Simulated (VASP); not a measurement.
Input of a VASP 6.6.1 run:

INCAR

```
SYSTEM = C
ALGO = Normal
DIPOL = 0.5 0.5 0.500
EDIFF = 1E-6
ENCUT = 520
GGA = PS
GGA_COMPAT = .FALSE.
IDIPOL = 3
ISIF = 2
ISMEAR = 0
LASPH = .TRUE.
LCHARG = .FALSE.
LDIPOL = .TRUE.
LREAL = .FALSE.
LWAVE = .FALSE.
NBANDS = 31
NELM = 120
NELMDL = -8
PREC = Accurate
SIGMA = 0.03
```

KPOINTS

```
k-points
0
G
  12 12 1
  0 0 0
```

File POSCAR:

```
C
1.0
    2.5128226530      0.0000000288      0.0000000000
   -1.2564113514      2.1761682383      0.0000000000
    0.0000000000      0.0000000000     22.7197626521
C
10
Direct
    1.0000000000      0.0000000000      0.3137249902
    0.6666666667      0.3333333333      0.3252412247
    0.6666666667      0.3333333333      0.3990308715
    0.3333333333      0.6666666667      0.4203523780
    0.3333333333      0.6666666667      0.4888372630
    0.0000000000      0.0000000000      0.5111651868
    0.0000000000      0.0000000000      0.5796503737
    0.6666666667      0.3333333333      0.6009719340
    0.6666666667      0.3333333333      0.6747614475
    0.3333333333      0.6666666667      0.6862775117
```

Potentials or basis: VASP PAW PBE potentials, release 64 (C).

Command:

```bash
$ cat potpaw_PBE.64/C/POTCAR > POTCAR
$ mpirun -np 1 vasp_std > vasp.out
```

(1) What does it give for the largest force?

(2) Estimate the band gap on the k mesh.

Answers

(1) 0.025 eV/Å.

(2) zero (bands 20 and 21 overlap by 0.72 eV).

Caveat: the PAW data sets were made with another functional, which shifts forces and pressure a little.

The PBEsol single point behind this (10 atoms in its input) took 2.3 min on one MPI rank of Intel Xeon (Emerald Rapids). The host was shared with other jobs, which can slow a run.
